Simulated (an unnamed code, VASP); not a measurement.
One calculation of Cd3Se2S, two programs

```
CELL_PARAMETERS angstrom
-2.16504 2.16504 9.15588
2.16504 -2.16504 9.15588
2.16504 2.16504 -9.15588
ATOMIC_POSITIONS crystal
Cd 0.82781 0.82781 0.00000
Cd 0.50000 0.50000 0.00000
Cd 0.17219 0.17219 0.00000
Se 0.41380 0.91380 0.50000
Se 0.08620 0.58620 0.50000
S 0.75000 0.25000 0.50000
```

Alike in both runs: functional PBE; k mesh 6 × 6 × 6; occupations gaussian, width 0.1 eV; no spin polarisation.

The unnamed code relaxed the structure, and its values are those at the end. VASP's run is a single point on that final structure, the one shown.

|  | VASP | unnamed code |
| --- | --- | --- |
| version | VASP 6.6.1 | unnamed code |
| potentials or method | VASP PAW PBE potentials, release 64 (Cd, Se, S) | scalar-relativistic, plane waves, PAW |
| plane-wave cutoff (eV) | 520 | 420 |
| valence electrons in the cell | 54 | 98 |

```csv
,VASP,unnamed code,unnamed code less VASP
gap on the k mesh at the Fermi level (eV),0.62,0.62,+0.001
least direct gap on the mesh (eV),0.62,0.62,+0.001
pressure (GPa),0.0,-0.3,-0.26
```

The functional is the same, so the differences come from potentials, cutoffs and numerics. VASP's potentials hold 54 valence electrons a cell and the unnamed code's 98, so a difference there can come from the potentials and not from the codes.

Time and hardware:

|  | unnamed code | VASP |
| --- | --- | --- |
| wall time | 189 s | not given |
| run on | 1 thread | 1 core |
| processor | Intel Xeon at 2.5 GHz (Skylake/Cascade Lake) | Intel Xeon 8259CL |
| launch command | `dft run input.yaml --threads 1 --pin off --max-ram 2560MiB --backend cpu --events-out ev --progress --plain --runs-dir out` | `mpirun -np 1 vasp_std > vasp.out` |

Each time is that of a single run on a shared host, so it is rough. The unnamed code's time covers its whole relaxation, of 4 steps. The unnamed code was a development build.
